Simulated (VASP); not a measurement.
# WSe2 in VASP: relaxation of the atoms with PBE+D3(BJ)

Aim: the relaxation of the atoms of WSe2 with PBE+D3(BJ).

All numbers are computed with VASP 6.6.1; they aren't measurements. Logs are shortened: lines on timing, memory, paths and dates and some standing lists are left out, and cuts for length are marked.

## Step 1: The cell of the first run

The cell holds a slab with vacuum, 6 atoms: a = 3.286 Å, b = 3.286 Å, c = 24.237 Å, α = 90.00°, β = 90.00°, γ = 120.00°.

## Step 2: Relaxation of the atoms, PBE+D3(BJ) (layers slid over each other)

File INCAR:

```
PREC = Accurate
ENCUT = 450
EDIFF = 1E-7
ISMEAR = 0
SIGMA = 0.05
LREAL = F
LASPH = T
NELM = 120
ALGO = Normal
ISIF = 2
LWAVE = F
LCHARG = F
LDIPOL = T
IDIPOL = 3
DIPOL = 0.5 0.5 0.393
GGA = PE
IVDW = 12
IBRION = 2
NSW = 40
EDIFFG = -0.003
GGA_COMPAT = F
NELMIN = 4
NELMDL = -8
```

File KPOINTS:

```
Automatic mesh
0
Gamma
  9 9 1
```

File POSCAR:

```
WSe2
1.0
    3.2857533799      0.0000000000      0.0000000000
   -1.6428766900      2.8455458976      0.0000000000
    0.0000000000      0.0000000000     24.2374187520
W Se
2 4
Selective dynamics
Direct
    0.0000000000      0.0000000000      0.2551535546  F F T
    0.3333333333      0.6666666667      0.5315983108  F F T
    0.3333333333      0.6666666667      0.3245795504  F F T
    0.3333333333      0.6666666667      0.1856633351  F F F
    0.6666666667      1.3333333333      0.6010861187  F F T
    0.6666666667      1.3333333333      0.4621742107  F F T
```

Potentials or basis: VASP PAW PBE potentials, release 64 (W_sv, Se).

Run with:

```bash
> cat potpaw_PBE.64/W_sv/POTCAR potpaw_PBE.64/Se/POTCAR > POTCAR
> mpirun -np 1 vasp_std > vasp.out
```

OUTCAR:

```text
PREC = Accurate
   ENCUT = 450
   EDIFF = 1E-7
   ISMEAR = 0
   LREAL = F
   LASPH = T
   NELM = 120
   ISIF = 2
   GGA = PE
   IVDW = 12
   IBRION = 2
   NSW = 40
   EDIFFG = -0.003
   NELMIN = 4
   NELMDL = -8
 IVDW          = 12

 ion  position               nearest neighbor table
   1  0.000  0.000  0.255-   3 2.54   3 2.54   3 2.54   4 2.54   4 2.54   4 2.54
   2  0.333  0.667  0.532-   6 2.54   6 2.54   6 2.54   5 2.54   5 2.54   5 2.54
   3  0.333  0.667  0.325-   1 2.54   1 2.54   1 2.54
   4  0.333  0.667  0.186-   1 2.54   1 2.54   1 2.54
   5  0.667  0.333  0.601-   2 2.54   2 2.54   2 2.54
   6  0.667  0.333  0.462-   2 2.54   2 2.54   2 2.54

  LATTYP: Found a hexagonal cell.
 ALAT       =     3.2857533799
 C/A-ratio  =     7.3765179396

  Lattice vectors:

 A1 = (   3.2857533799,   0.0000000000,   0.0000000000)
 A2 = (  -1.6428766900,   2.8455458976,   0.0000000000)
 A3 = (   0.0000000000,   0.0000000000,  24.2374187520)

Analysis of symmetry for initial positions (statically):
=====================================================================
 Subroutine PRICEL returns:
 Original cell was already a primitive cell.

 Routine SETGRP: Setting up the symmetry group for a
 hexagonal supercell.

 Subroutine GETGRP returns: Found  6 space group operations
 (whereof  6 operations were pure point group operations)
 out of a pool of 24 trial point group operations.

The static configuration has the point symmetry C_3v.

Analysis of symmetry for dynamics (positions and initial velocities):
=====================================================================
 Subroutine PRICEL returns:
 Original cell was already a primitive cell.

 Routine SETGRP: Setting up the symmetry group for a
 hexagonal supercell.

 Subroutine GETGRP returns: Found  6 space group operations
 (whereof  6 operations were pure point group operations)
 out of a pool of 24 trial point group operations.

The dynamic configuration has the point symmetry C_3v.

Analysis of constrained symmetry for selective dynamics:
=====================================================================
 Subroutine PRICEL returns:
 Original cell was already a primitive cell.

 Routine SETGRP: Setting up the symmetry group for a
 hexagonal supercell.

 Subroutine GETGRP returns: Found  6 space group operations
 (whereof  6 operations were pure point group operations)
 out of a pool of 24 trial point group operations.

The constrained configuration has the point symmetry C_3v.

 Subroutine INISYM returns: Found  6 space group operations
 (whereof  6 operations are pure point group operations),
 and found     1 'primitive' translations

----------------------------------------------------------------------------------------

                                     Primitive cell

  volume of cell :     226.6141

  direct lattice vectors                    reciprocal lattice vectors
     3.285753380  0.000000000  0.000000000     0.304344205  0.175713209  0.000000000
    -1.642876690  2.845545898  0.000000000     0.000000000  0.351426417  0.000000000
     0.000000000  0.000000000 24.237418752     0.000000000  0.000000000  0.041258519

  length of vectors
     3.285753380  3.285753380 24.237418752     0.351426417  0.351426417  0.041258519

  position of ions in fractional coordinates (direct lattice)
     0.000000000  0.000000000  0.255153555
     0.333333333  0.666666667  0.531598311
     0.333333333  0.666666667  0.324579550
     0.333333333  0.666666667  0.185663335
     0.666666667  0.333333333  0.601086119
     0.666666667  0.333333333  0.462174211

  ion indices of the primitive-cell ions
   primitive index   ion index
                 1           1
                 2           2
                 3           3
                 4           4
                 5           5
                 6           6

----------------------------------------------------------------------------------------

 KPOINTS: Automatic mesh

Automatic generation of k-mesh.
 Grid dimensions read from file:
 generate k-points for:    9    9    1

 Generating k-lattice:

  Cartesian coordinates                     Fractional coordinates (reciprocal lattice)
     0.033816023  0.019523690  0.000000000     0.111111111 -0.000000000  0.000000000
     0.000000000  0.039047380  0.000000000     0.000000000  0.111111111  0.000000000
     0.000000000  0.000000000  0.041258519     0.000000000  0.000000000  1.000000000

  Length of vectors
     0.039047380  0.039047380  0.041258519

  Shift w.r.t. Gamma in fractional coordinates (k-lattice)
     0.000000000  0.000000000  0.000000000

 Subroutine IBZKPT returns following result:
 ===========================================

 Found     12 irreducible k-points:

 Following reciprocal coordinates:
            Coordinates               Weight
  0.000000  0.000000  0.000000      1.000000
  0.111111  0.000000  0.000000      6.000000
  0.222222  0.000000  0.000000      6.000000
  0.333333  0.000000  0.000000      6.000000
  0.444444  0.000000  0.000000      6.000000
  0.111111  0.111111  0.000000      6.000000
  0.222222  0.111111  0.000000     12.000000
  0.333333  0.111111  0.000000     12.000000
  0.444444  0.111111  0.000000      6.000000
  0.222222  0.222222  0.000000      6.000000
  0.333333  0.222222  0.000000     12.000000
  0.333333  0.333333  0.000000      2.000000
   k-points           NKPTS =     12   k-points in BZ     NKDIM =     12   number of bands    NBANDS=     31
   number of dos      NEDOS =    301   number of ions     NIONS =      6
   total plane-waves  NPLWV =  96768
   dimension x,y,z NGX =    24 NGY =   24 NGZ =  168
   dimension x,y,z NGXF=    48 NGYF=   48 NGZF=  336
   ions per type =               2   4
   NGX,Y,Z   is equivalent  to a cutoff of  12.14, 12.14, 11.52 a.u.
   NGXF,Y,Z  is equivalent  to a cutoff of  24.29, 24.29, 23.05 a.u.
 SYSTEM =  unknown system
   PREC   = accura    normal or accurate (medium, high low for compatibility)
   ISTART =      0    job   : 0-new  1-cont  2-samecut
   ICHARG =      2    charge: 1-file 2-atom 10-const
   ISPIN  =      1    spin polarized calculation?
   LNONCOLLINEAR =      F non collinear calculations
   LSORBIT =      F    spin-orbit coupling
   LASPH  =      T    aspherical Exc in radial PAW
   ENCUT  =  450.0 eV  33.07 Ry    5.75 a.u.   5.68  5.68 41.92*2*pi/ulx,y,z
   NELM   =    120;   NELMIN=  4; NELMDL= -8     # of ELM steps
   EDIFF  = 0.1E-06   stopping-criterion for ELM
   LREAL  =      F    real-space projection
   EDIFFG = -.3E-02   stopping-criterion for IOM
   NSW    =     40    number of steps for IOM
   IBRION =      2    ionic relax: 0-MD 1-quasi-New 2-CG
   NFREE  =      1    steps in history (QN), initial steepest desc. (CG)
   ISIF   =      2    stress and relaxation
   ISYM   =      2    0-nonsym 1-usesym 2-fastsym
   POTIM  = 0.5000    time-step for ionic-motion
   TEBEG  =    0.0;   TEEND  =   0.0 temperature during run
   PSTRESS=    0.0 pullay stress
   NELECT =      52.0000    total number of electrons
   NUPDOWN=      -1.0000    fix difference up-down
   EMIN   =  10.00;   EMAX   =-10.00  energy-range for DOS
   EFERMI =   0.00;   METHOD = LEGACY
   ISMEAR =     0;   SIGMA  =   0.05  broadening in eV -4-tet -1-fermi 0-gaus
   EFERMI_NEDOS =   21; number of points for ismear=-14 and -15
   IALGO  =     38    algorithm
   IMIX   =      4    mixing-type and parameters
     AMIX     =   0.40;   BMIX     =  1.00
     AMIX_MAG =   1.60;   BMIX_MAG =  1.00
  volume/ion in A,a.u.               =      37.77       254.88
  Fermi-wavevector in a.u.,A,eV,Ry     =   1.002260  1.893996 13.667388  1.004525
  Thomas-Fermi vector in A             =   2.134735
   LORBIT       =      0    0 simple, 1 ext, 2 COOP (PROOUT), +10 PAW based schemes
   GGA     = PE    functional components
   LHFCALC =     F    Hartree Fock is set to
   AEXX    =    0.0000 exact exchange contribution
   IVDW    =    12    specifies the selected vdW correction
   LEPSILON=     F    determine dielectric tensor
   LRPA    =     F    only Hartree local field effects (RPA)
 conjugate gradient relaxation of ions
 non-spin polarized calculation
 Gauss-broadening in eV      SIGMA  =   0.05
  energy-cutoff  :      450.00
  volume of cell :      226.61
 maximum number of plane-waves:      4943
 NGX is ok and might be reduce to    24
   NGX = 11   NGY = 11   NGZ = 83

--------------------------------------- Ionic step        1  -------------------------------------------

 number of electron      51.9999993 magnetization

 Free energy of the ion-electron system (eV)
  ---------------------------------------------------
  ext. energy  EPLUGINS =         0.00000000
  ---------------------------------------------------
  free energy    TOTEN  =       -43.19758584 eV

  energy without entropy =      -43.19758584  energy(sigma->0) =      -43.19758584

------------------------ aborting loop because EDIFF is reached ----------------------------------------

 Edisp (eV)   -2.35594

 E8    (eV) :    -1.0829

  FORCE on cell =-STRESS in cart. coord.  units (eV):
  Direction    XX          YY          ZZ          XY          YZ          ZX
  --------------------------------------------------------------------------------------
  -------------------------------------------------------------------------------------
  Total       0.03759     0.03759    -0.16895    -0.00000     0.00000    -0.00000
  in kB       0.26578     0.26578    -1.19452    -0.00000     0.00000    -0.00000
  external pressure =       -0.22 kB  Pullay stress =        0.00 kB
[... 109 lines left out ...]
  FREE ENERGIE OF THE ION-ELECTRON SYSTEM (eV)
  ---------------------------------------------------
  free  energy   TOTEN  =       -45.5549031626 eV

  energy  without entropy=      -45.5549031626  energy(sigma->0) =      -45.55490316

 dipolmoment           0.000000      0.000000      0.001529 electrons x Angstroem

 vacuum level on the upper side and lower side of the slab       (xc-potential included)        -0.077         0.010

[... ionic steps 4 to 24 ...]

--------------------------------------- Ionic step       25  -------------------------------------------

 number of electron      51.9999993 magnetization

------------------------ aborting loop because EDIFF is reached ----------------------------------------

 Edisp (eV)   -2.41658

 E8    (eV) :    -1.1110
[... 77 lines left out ...]
  energy  without entropy=      -45.5723108539  energy(sigma->0) =      -45.57231085

--------------------------------------- Ionic step       27  -------------------------------------------

 number of electron      51.9999993 magnetization

 dipolmoment           0.000000      0.000000     -0.003532 electrons x Angstroem

 Free energy of the ion-electron system (eV)
  ---------------------------------------------------
  ext. energy  EPLUGINS =         0.00000000
  ---------------------------------------------------
  free energy    TOTEN  =       -43.15568710 eV

  energy without entropy =      -43.15568710  energy(sigma->0) =      -43.15568710

 E-fermi :   1.2273     XC(G=0):  -6.1927

 val. band max:        1.0085956359   @ k =   0.0000   0.0000   0.0000
 cond. band min:       2.3996034621   @ k =   0.2222   0.1111   0.0000
 fundamental gap:      1.3910078262
 Fermi energy:         1.2272575521

 k-point     1 :       0.0000    0.0000    0.0000
  band No.  band energies     occupation
      1     -73.2117      2.00000
      2     -73.1471      2.00000
      3     -37.4581      2.00000
      4     -37.3926      2.00000
      5     -37.3221      2.00000
      6     -37.3221      2.00000
[... 397 lines left out ...]
     30       3.5581      0.00000
     31       4.3425      0.00000

------------------------ aborting loop because EDIFF is reached ----------------------------------------

 vacuum level on the upper side and lower side of the slab       (xc-potential included)        -0.071        -0.018

 Edisp (eV)   -2.41662

 E8    (eV) :    -1.1110

  FORCE on cell =-STRESS in cart. coord.  units (eV):
  Direction    XX          YY          ZZ          XY          YZ          ZX
  --------------------------------------------------------------------------------------
  -------------------------------------------------------------------------------------
  Total      -0.00353    -0.00353    -0.08933     0.00000     0.00000     0.00000
  in kB      -0.02499    -0.02499    -0.63157     0.00000     0.00000     0.00000
  external pressure =       -0.23 kB  Pullay stress =        0.00 kB
[... 21 lines left out ...]
  FREE ENERGIE OF THE ION-ELECTRON SYSTEM (eV)
  ---------------------------------------------------
  free  energy   TOTEN  =       -45.5723119169 eV

  energy  without entropy=      -45.5723119169  energy(sigma->0) =      -45.57231192

 reached required accuracy - stopping structural energy minimisation

 vacuum level on the upper side and lower side of the slab         5.836         5.896
```

It took 38 min on 1 thread of AMD EPYC 7R13, shared host; peak memory 0.31 GiB.

Results:

```
Free energy                : -45.5723 eV
Energy gained by relaxing  : 3.1 meV/atom
Ionic steps                : 27
Band gap on the k mesh     : 1.39 eV (least direct gap 1.60 eV)
Dispersion energy per atom : -0.403 eV
```

Step by step:
| step | energy change (eV) | largest force on free atoms (eV/Å) | pressure (GPa) |
| --- | --- | --- | --- |
| 1 | 0.0000 | 0.1408 | -0.02 |
| 2 | -0.0012 | 0.0799 | -0.20 |
| 3 | -0.0014 | 0.1089 | -0.29 |
| 4 | -0.0019 | 0.1068 | -0.37 |
| 5 | -0.0019 | 0.1055 | -0.37 |
| 6 | -0.0024 | 0.0521 | -0.37 |
| 7 | -0.0026 | 0.0688 | -0.36 |
| 8 | -0.0030 | 0.0772 | -0.36 |
| 9 | -0.0031 | 0.1110 | -0.36 |
| 10 | -0.0033 | 0.1094 | -0.36 |
| 11 | -0.0038 | 0.1057 | -0.36 |
| 12 | -0.0049 | 0.1059 | -0.36 |
| 13 | -0.0069 | 0.1080 | -0.36 |
| 14 | -0.0105 | 0.1135 | -0.35 |
| 15 | -0.0156 | 0.1303 | -0.33 |
| 16 | -0.0147 | 0.1940 | -0.25 |
| 17 | -0.0173 | 0.1510 | -0.31 |
| 18 | -0.0134 | 0.5077 | 0.23 |
| 19 | -0.0183 | 0.1082 | -0.15 |
| 20 | -0.0183 | 0.0974 | 0.11 |
| 21 | -0.0187 | 0.0324 | -0.01 |
| 22 | -0.0187 | 0.0392 | -0.04 |
| 23 | -0.0188 | 0.0212 | -0.03 |
| 24 | -0.0187 | 0.0540 | -0.02 |
| 25 | -0.0188 | 0.0032 | -0.03 |
| 26 | -0.0188 | 0.0033 | -0.03 |
| 27 | -0.0188 | 0.0026 | -0.02 |

Final structure:
```
CELL_PARAMETERS angstrom
3.28575 0.00000 0.00000
-1.64288 2.84555 0.00000
0.00000 0.00000 24.23742
ATOMIC_POSITIONS crystal
W 0.00000 0.00000 0.25529
W 0.33333 0.66667 0.51986
Se 0.33333 0.66667 0.32476
Se 0.33333 0.66667 0.18566
Se 0.66667 0.33333 0.58943
Se 0.66667 0.33333 0.45031
```

Levels at points of the mesh, in eV from the valence-band top:
| k point | band 22 | band 23 | band 24 | band 25 | band 26 | band 27 | band 28 | band 29 | band 30 | band 31 |
| --- | --- | --- | --- | --- | --- | --- | --- | --- | --- | --- |
| (0.00, 0.00, 0.00) | -1.36 | -1.29 | -1.29 | -0.75 | 0.00 | 2.76 | 2.76 | 2.85 | 2.85 | 2.95 |

Caveat: the cell differs from its parent crystal (layers slid over each other); spin-orbit coupling is left out, which moves the levels of the heavy elements.
